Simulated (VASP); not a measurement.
# TiN (Fm-3m) in VASP: a series of runs, part 2 of 2

VASP 6.6.1. Earlier steps stand in the parts before.

## Step 3: Single point, PBE

INCAR reads:

```
ALGO = Normal ; EDIFF = 1E-6
ENCUT = 600 ; GGA = PE
GGA_COMPAT = False ; ISIF = 2
ISMEAR = 0 ; LASPH = True
LCHARG = False ; LREAL = False
LWAVE = False ; NBANDS = 16
NELM = 120 ; PREC = Accurate
SIGMA = 0.1
```

KPOINTS reads:

```
k-points
0
Gamma
  8 8 8
```

POSCAR reads:

```
TiN
1.0
    0.0000000000      2.1190000000      2.1190000000
    2.1190000000      0.0000000000      2.1190000000
    2.1190000000      2.1190000000      0.0000000000
Ti N
1 1
Direct
    0.0000000000      0.0000000000      0.0000000000
    0.5000000000      0.5000000000      0.5000000000
```

Potentials or basis: VASP PAW PBE potentials, release 64 (Ti_sv, N).

On the command line:

```sh
$ cat potpaw_PBE.64/Ti_sv/POTCAR potpaw_PBE.64/N/POTCAR > POTCAR
$ mpirun -np 1 vasp_std > vasp.out
```

OUTCAR:

```text
EDIFF = 1E-6
   ENCUT = 600
   GGA = PE
   ISIF = 2
   ISMEAR = 0
   LASPH = True
   LREAL = False
   NELM = 120
   PREC = Accurate

 ion  position               nearest neighbor table
   1  0.000  0.000  0.000-   2 2.12   2 2.12   2 2.12   2 2.12   2 2.12   2 2.12
   2  0.500  0.500  0.500-   1 2.12   1 2.12   1 2.12   1 2.12   1 2.12   1 2.12

  LATTYP: Found a face centered cubic cell.
 ALAT       =     4.2380000000

  Lattice vectors:

 A1 = (   0.0000000000,   2.1190000000,   2.1190000000)
 A2 = (   2.1190000000,   0.0000000000,   2.1190000000)
 A3 = (   2.1190000000,   2.1190000000,   0.0000000000)

Analysis of symmetry for initial positions (statically):
=====================================================================
 Subroutine PRICEL returns:
 Original cell was already a primitive cell.

 Routine SETGRP: Setting up the symmetry group for a
 face centered cubic supercell.

 Subroutine GETGRP returns: Found 48 space group operations
 (whereof 48 operations were pure point group operations)
 out of a pool of 48 trial point group operations.

The static configuration has the point symmetry O_h .

Analysis of symmetry for dynamics (positions and initial velocities):
=====================================================================
 Subroutine PRICEL returns:
 Original cell was already a primitive cell.

 Routine SETGRP: Setting up the symmetry group for a
 face centered cubic supercell.

 Subroutine GETGRP returns: Found 48 space group operations
 (whereof 48 operations were pure point group operations)
 out of a pool of 48 trial point group operations.

The dynamic configuration has the point symmetry O_h .

 Subroutine INISYM returns: Found 48 space group operations
 (whereof 48 operations are pure point group operations),
 and found     1 'primitive' translations

----------------------------------------------------------------------------------------

                                     Primitive cell

  volume of cell :      19.0293

  direct lattice vectors                    reciprocal lattice vectors
     0.000000000  2.119000000  2.119000000    -0.235960359  0.235960359  0.235960359
     2.119000000  0.000000000  2.119000000     0.235960359 -0.235960359  0.235960359
     2.119000000  2.119000000  0.000000000     0.235960359  0.235960359 -0.235960359

  length of vectors
     2.996718539  2.996718539  2.996718539     0.408695330  0.408695330  0.408695330

  position of ions in fractional coordinates (direct lattice)
     0.000000000  0.000000000  0.000000000
     0.500000000  0.500000000  0.500000000

  ion indices of the primitive-cell ions
   primitive index   ion index
                 1           1
                 2           2

----------------------------------------------------------------------------------------

 KPOINTS: k-points

Automatic generation of k-mesh.
 Grid dimensions read from file:
 generate k-points for:    8    8    8

 Generating k-lattice:

  Cartesian coordinates                     Fractional coordinates (reciprocal lattice)
    -0.029495045  0.029495045  0.029495045     0.125000000  0.000000000  0.000000000
     0.029495045 -0.029495045  0.029495045     0.000000000  0.125000000  0.000000000
     0.029495045  0.029495045 -0.029495045     0.000000000  0.000000000  0.125000000

  Length of vectors
     0.051086916  0.051086916  0.051086916

  Shift w.r.t. Gamma in fractional coordinates (k-lattice)
     0.000000000  0.000000000  0.000000000

 Subroutine IBZKPT returns following result:
 ===========================================

 Found     29 irreducible k-points:

 Following reciprocal coordinates:
            Coordinates               Weight
  0.000000  0.000000  0.000000      1.000000
  0.125000  0.000000  0.000000      8.000000
  0.250000  0.000000  0.000000      8.000000
  0.375000  0.000000  0.000000      8.000000
  0.500000  0.000000  0.000000      4.000000
  0.125000  0.125000  0.000000      6.000000
[... 16 lines left out ...]
  0.500000  0.250000  0.125000     48.000000
 -0.375000  0.250000  0.125000     24.000000
 [... further k-points ...]
   k-points           NKPTS =     29   k-points in BZ     NKDIM =     29   number of bands    NBANDS=     16
   number of dos      NEDOS =    301   number of ions     NIONS =      2
   total plane-waves  NPLWV =  13824
   dimension x,y,z NGX =    24 NGY =   24 NGZ =   24
   dimension x,y,z NGXF=    48 NGYF=   48 NGZF=   48
   ions per type =               1   1
   NGX,Y,Z   is equivalent  to a cutoff of  13.31, 13.31, 13.31 a.u.
   NGXF,Y,Z  is equivalent  to a cutoff of  26.63, 26.63, 26.63 a.u.
 SYSTEM =  unknown system
   PREC   = accura    normal or accurate (medium, high low for compatibility)
   ISTART =      0    job   : 0-new  1-cont  2-samecut
   ICHARG =      2    charge: 1-file 2-atom 10-const
   ISPIN  =      1    spin polarized calculation?
   LNONCOLLINEAR =      F non collinear calculations
   LSORBIT =      F    spin-orbit coupling
   LASPH  =      T    aspherical Exc in radial PAW
   ENCUT  =  600.0 eV  44.10 Ry    6.64 a.u.   5.99  5.99  5.99*2*pi/ulx,y,z
   NELM   =    120;   NELMIN=  2; NELMDL= -5     # of ELM steps
   EDIFF  = 0.1E-05   stopping-criterion for ELM
   LREAL  =      F    real-space projection
   EDIFFG = 0.1E-04   stopping-criterion for IOM
   NSW    =      0    number of steps for IOM
   IBRION =     -1    ionic relax: 0-MD 1-quasi-New 2-CG
   NFREE  =      0    steps in history (QN), initial steepest desc. (CG)
   ISIF   =      2    stress and relaxation
   ISYM   =      2    0-nonsym 1-usesym 2-fastsym
   POTIM  = 0.5000    time-step for ionic-motion
   TEBEG  =    0.0;   TEEND  =   0.0 temperature during run
   PSTRESS=    0.0 pullay stress
   NELECT =      17.0000    total number of electrons
   NUPDOWN=      -1.0000    fix difference up-down
   EMIN   =  10.00;   EMAX   =-10.00  energy-range for DOS
   EFERMI =   0.00;   METHOD = LEGACY
   ISMEAR =     0;   SIGMA  =   0.10  broadening in eV -4-tet -1-fermi 0-gaus
   EFERMI_NEDOS =   21; number of points for ismear=-14 and -15
   IALGO  =     38    algorithm
   IMIX   =      4    mixing-type and parameters
     AMIX     =   0.40;   BMIX     =  1.00
     AMIX_MAG =   1.60;   BMIX_MAG =  1.00
  volume/ion in A,a.u.               =       9.51        64.21
  Fermi-wavevector in a.u.,A,eV,Ry     =   1.576704  2.979539 33.824024  2.485996
  Thomas-Fermi vector in A             =   2.677497
   LORBIT       =      0    0 simple, 1 ext, 2 COOP (PROOUT), +10 PAW based schemes
   GGA     = PE    functional components
   LHFCALC =     F    Hartree Fock is set to
   AEXX    =    0.0000 exact exchange contribution
   IVDW    =     0    specifies the selected vdW correction
   LEPSILON=     F    determine dielectric tensor
   LRPA    =     F    only Hartree local field effects (RPA)
 non-spin polarized calculation
 Gauss-broadening in eV      SIGMA  =   0.10
  energy-cutoff  :      600.00
  volume of cell :       19.03
 maximum number of plane-waves:       652
   NGX = 11   NGY = 11   NGZ = 11

 number of electron      17.0000002 magnetization

 Free energy of the ion-electron system (eV)
  ---------------------------------------------------
  ext. energy  EPLUGINS =         0.00000000
  ---------------------------------------------------
  free energy    TOTEN  =       -19.62801932 eV

  energy without entropy =      -19.61944684  energy(sigma->0) =      -19.62373308

 E-fermi :  11.5036     XC(G=0): -13.0342

 val. band max:       11.5034547405   @ k =   0.3750   0.1250   0.0000
 cond. band min:      11.5248506429   @ k =  -0.3750   0.3750   0.1250
 fundamental gap:      0.0213959024
 Fermi energy:        11.5036317734

 k-point     1 :       0.0000    0.0000    0.0000
  band No.  band energies     occupation
      1     -46.3706      2.00000
      2     -22.3494      2.00000
      3     -22.3494      2.00000
      4     -22.3494      2.00000
      5      -5.6387      2.00000
      6       9.4307      2.00000
[... 8 lines left out ...]
     15      24.6672      0.00000
     16      31.2662      0.00000
[... 419 lines left out ...]
 k-point    24 :      -0.3750    0.2500    0.1250
  band No.  band energies     occupation
      1     -46.2568      2.00000
      2     -22.8929      2.00000
      3     -22.5662      2.00000
      4     -22.4600      2.00000
      5      -3.4746      2.00000
      6       4.3434      2.00000
[... 8 lines left out ...]
     15      24.3077      0.00000
     16      25.2458      0.00000

 [... further k-points ...]

------------------------ aborting loop because EDIFF is reached ----------------------------------------

  FORCE on cell =-STRESS in cart. coord.  units (eV):
  Direction    XX          YY          ZZ          XY          YZ          ZX
  --------------------------------------------------------------------------------------
  -------------------------------------------------------------------------------------
  Total        0.2714311      0.2714311      0.2714311      0.0000000      0.0000000     -0.0000000
  in kB       22.8532152     22.8532152     22.8532152      0.0000000      0.0000000     -0.0000000
  external PRESSURE =      22.8532152 kB  Pullay stress =       0.0000000 kB

 VOLUME and BASIS-vectors are now :
 -----------------------------------------------------------------------------
  energy-cutoff  :      600.00
  volume of cell :       19.03
      direct lattice vectors                 reciprocal lattice vectors
     0.000000000  2.119000000  2.119000000    -0.235960359  0.235960359  0.235960359
     2.119000000  0.000000000  2.119000000     0.235960359 -0.235960359  0.235960359
     2.119000000  2.119000000  0.000000000     0.235960359  0.235960359 -0.235960359

 POSITION                                       TOTAL-FORCE (eV/Angst)
 -----------------------------------------------------------------------------------
      0.00000      0.00000      0.00000         0.000000     -0.000000     -0.000000
      2.11900      2.11900      2.11900        -0.000000      0.000000      0.000000
 -----------------------------------------------------------------------------------
    total drift:                                0.000000     -0.000000     -0.000000

  FREE ENERGIE OF THE ION-ELECTRON SYSTEM (eV)
  ---------------------------------------------------
  free  energy   TOTEN  =       -19.6280193157 eV

  energy  without entropy=      -19.6194468364  energy(sigma->0) =      -19.62373308
```

OSZICAR:

```text
N       E                     dE             d eps       ncg     rms          rms(c)
DAV:   1     0.145122118909E+03    0.14512E+03   -0.90147E+03   936   0.139E+03
DAV:   2    -0.155470668464E+02   -0.16067E+03   -0.15034E+03  1016   0.376E+02
DAV:   3    -0.245854937528E+02   -0.90384E+01   -0.88771E+01  1208   0.894E+01
DAV:   4    -0.248002831692E+02   -0.21479E+00   -0.21454E+00  1112   0.130E+01
DAV:   5    -0.248050956542E+02   -0.48125E-02   -0.48125E-02  1136   0.167E+00    0.182E+01
DAV:   6    -0.200183998914E+02    0.47867E+01   -0.13025E+01  1224   0.541E+01    0.684E+00
DAV:   7    -0.196661446597E+02    0.35226E+00   -0.16193E+00  1088   0.164E+01    0.496E+00
DAV:   8    -0.198849954377E+02   -0.21885E+00   -0.10339E+00  1216   0.152E+01    0.610E+00
DAV:   9    -0.196393319942E+02    0.24566E+00   -0.32007E-01  1040   0.899E+00    0.165E+00
DAV:  10    -0.196316967575E+02    0.76352E-02   -0.30724E-02  1152   0.200E+00    0.500E-01
DAV:  11    -0.196280540066E+02    0.36428E-02   -0.49608E-03  1384   0.958E-01    0.166E-01
DAV:  12    -0.196280123863E+02    0.41620E-04   -0.44484E-04  1096   0.205E-01    0.311E-02
DAV:  13    -0.196280211540E+02   -0.87677E-05   -0.31237E-05  1072   0.574E-02    0.229E-02
DAV:  14    -0.196280194034E+02    0.17506E-05   -0.47158E-06  1040   0.245E-02    0.782E-03
DAV:  15    -0.196280193157E+02    0.87686E-07   -0.80769E-07   728   0.130E-02
   1 F= -.19628019E+02 E0= -.19623733E+02  d E =-.857248E-02
```

stdout:

```text
POSCAR found type information on POSCAR TiN
 POSCAR found :  2 types and       2 ions
 scaLAPACK will be used
 LDA part: xc-table for (Slater+PW92), standard interpolation
 POSCAR, INCAR and KPOINTS ok, starting setup
 FFT: planning ... GRIDC
 FFT: planning ... GRID_SOFT
 FFT: planning ... GRID
 WAVECAR not read
 entering main loop
```

It used 8.3 s of CPU time on 1 thread of Intel(R) Xeon(R) Processor (Emerald Rapids), with other jobs on the host.

Results:

- Free energy: -19.6280 eV
- Pressure: 2.3 GPa
- Band gap on the k mesh: zero (an odd number of electrons rules out a gap without spin polarisation)

Caveat: an odd number of electrons without spin polarisation forces a metal; a magnetic or distorted state may lie lower.

## Step 4: Single point, PBE

INCAR reads:

```
PREC = Accurate ; ENCUT = 600
EDIFF = 1E-6 ; ISMEAR = 0
SIGMA = 0.1 ; LREAL = False
LASPH = True ; NELM = 120
ALGO = Normal ; ISIF = 2
LWAVE = False ; LCHARG = True
GGA = PE ; LELF = True
LVHAR = True ; NBANDS = 16
GGA_COMPAT = False
```

KPOINTS reads:

```
regular mesh
0
Gamma
  22 22 22
```

POSCAR is that of step 3.

On the command line:

```sh
$ cat potpaw_PBE.64/Ti_sv/POTCAR potpaw_PBE.64/N/POTCAR > POTCAR
$ mpirun -np 1 vasp_std > vasp.out
```

It took 71 s on 1 thread of Intel Xeon 8481C, shared host; peak memory 0.24 GiB.

The run converged. Its results:

```yaml
Free_energy: -19.6389 eV
Pressure: 2.1 GPa
Band_gap_on_the_k_mesh: zero (an odd number of electrons rules out a gap without spin polarisation)
```

Levels at points of the mesh, in eV from the Fermi level:
```
           k point  band 5  band 6  band 7  band 8  band 9  band 10  band 11  band 12  band 13  band 14
(0.00, 0.00, 0.00)  -17.11   -2.04   -2.04   -2.04   -0.61    -0.61    -0.61     0.59     0.59     5.45
(0.50, 0.00, 0.00)  -14.64   -8.09   -5.48   -5.48    1.69     1.69     2.37     5.75     5.75     6.09
(0.50, 0.50, 0.00)  -15.70   -5.83   -3.23   -3.23   -3.07     1.65     2.40     2.40     3.63    10.66
```

Caveat: an odd number of electrons without spin polarisation forces a metal; a magnetic or distorted state may lie lower.

## Step 5: Single point, PBE

INCAR reads:

```
ALGO     = Normal         # electronic algorithm
EDIFF    = 1E-6           # SCF threshold, eV
ENCUT    = 600            # plane-wave cutoff, eV
GGA      = PE             # functional
GGA_COMPAT= F            
ISIF     = 2              # what is computed and relaxed
ISMEAR   = 0              # smearing method
LASPH    = T              # aspherical terms in the spheres
LCHARG   = T              # write CHGCAR
LELF     = T              # ELF
LREAL    = F              # projectors in reciprocal space
LVHAR    = T            
LWAVE    = F              # write WAVECAR
NBANDS   = 16             # bands
NELM     = 120            # most SCF steps
PREC     = Accurate       # precision mode
SIGMA    = 0.1            # smearing width, eV
```

KPOINTS reads:

```
k-points
0
Gamma
  14 14 14
```

POSCAR is that of step 4.

Potentials or basis: VASP PAW PBE potentials, release 64 (Ti_sv, N).

On the command line:

```sh
$ cat potpaw_PBE.64/Ti_sv/POTCAR potpaw_PBE.64/N/POTCAR > POTCAR
$ mpirun -np 1 vasp_std > vasp.out
```

OUTCAR:

```text
EDIFF = 1E-6
   ENCUT = 600
   GGA = PE
   ISIF = 2
   ISMEAR = 0
   LASPH = T
   LREAL = F
   NELM = 120
   PREC = Accurate

 ion  position               nearest neighbor table
   1  0.000  0.000  0.000-   2 2.12   2 2.12   2 2.12   2 2.12   2 2.12   2 2.12
   2  0.500  0.500  0.500-   1 2.12   1 2.12   1 2.12   1 2.12   1 2.12   1 2.12

  LATTYP: Found a face centered cubic cell.
 ALAT       =     4.2380000000

  Lattice vectors:

[... 642 lines left out ...]

------------------------ aborting loop because EDIFF is reached ----------------------------------------

  FORCE on cell =-STRESS in cart. coord.  units (eV):
  Direction    XX          YY          ZZ          XY          YZ          ZX
  --------------------------------------------------------------------------------------
  -------------------------------------------------------------------------------------
  Total        0.2524820      0.2524820      0.2524820     -0.0000000     -0.0000000      0.0000000
  in kB       21.2577886     21.2577886     21.2577886     -0.0000000     -0.0000000      0.0000000
  external PRESSURE =      21.2577886 kB  Pullay stress =       0.0000000 kB

 VOLUME and BASIS-vectors are now :
 -----------------------------------------------------------------------------
  energy-cutoff  :      600.00
  volume of cell :       19.03
      direct lattice vectors                 reciprocal lattice vectors
     0.000000000  2.119000000  2.119000000    -0.235960359  0.235960359  0.235960359
     2.119000000  0.000000000  2.119000000     0.235960359 -0.235960359  0.235960359
     2.119000000  2.119000000  0.000000000     0.235960359  0.235960359 -0.235960359

 POSITION                                       TOTAL-FORCE (eV/Angst)
 -----------------------------------------------------------------------------------
      0.00000      0.00000      0.00000         0.000000     -0.000000      0.000000
      2.11900      2.11900      2.11900        -0.000000      0.000000     -0.000000
 -----------------------------------------------------------------------------------
    total drift:                                0.000000     -0.000000     -0.000000

  FREE ENERGIE OF THE ION-ELECTRON SYSTEM (eV)
  ---------------------------------------------------
  free  energy   TOTEN  =       -19.6369381770 eV

  energy  without entropy=      -19.6318356510  energy(sigma->0) =      -19.63438691
```

It took 41 s on 1 thread of Intel Xeon (Emerald Rapids), shared host; peak memory 0.16 GiB.

Results:

```yaml
Free_energy: -19.6369 eV
Pressure: 2.1 GPa
Band_gap_on_the_k_mesh: zero (an odd number of electrons rules out a gap without spin polarisation)
```

Caveat: an odd number of electrons without spin polarisation forces a metal; a magnetic or distorted state may lie lower.

## Step 6: Overview

| k mesh | gap on the mesh (eV) | pressure (GPa) |
| --- | --- | --- |
| 28 × 28 × 28 | none | 2.1 |
| 8 × 8 × 8 | none | 2.3 |
| 22 × 22 × 22 | none | 2.1 |
| 14 × 14 × 14 | none | 2.1 |

Alike in all rows: task single point; level PBE; potentials or basis VASP PAW PBE potentials, release 64 (Ti_sv, N); no spin polarisation; cell as given; cutoff (eV) 600; smearing gaussian 0.1 eV.

Caveats: an odd number of electrons without spin polarisation forces a metal; a magnetic or distorted state may lie lower.

Absolute energies hang on the potentials; compare differences alone.

The gap in the log of VASP goes by the Fermi energy; the results here count the filled bands.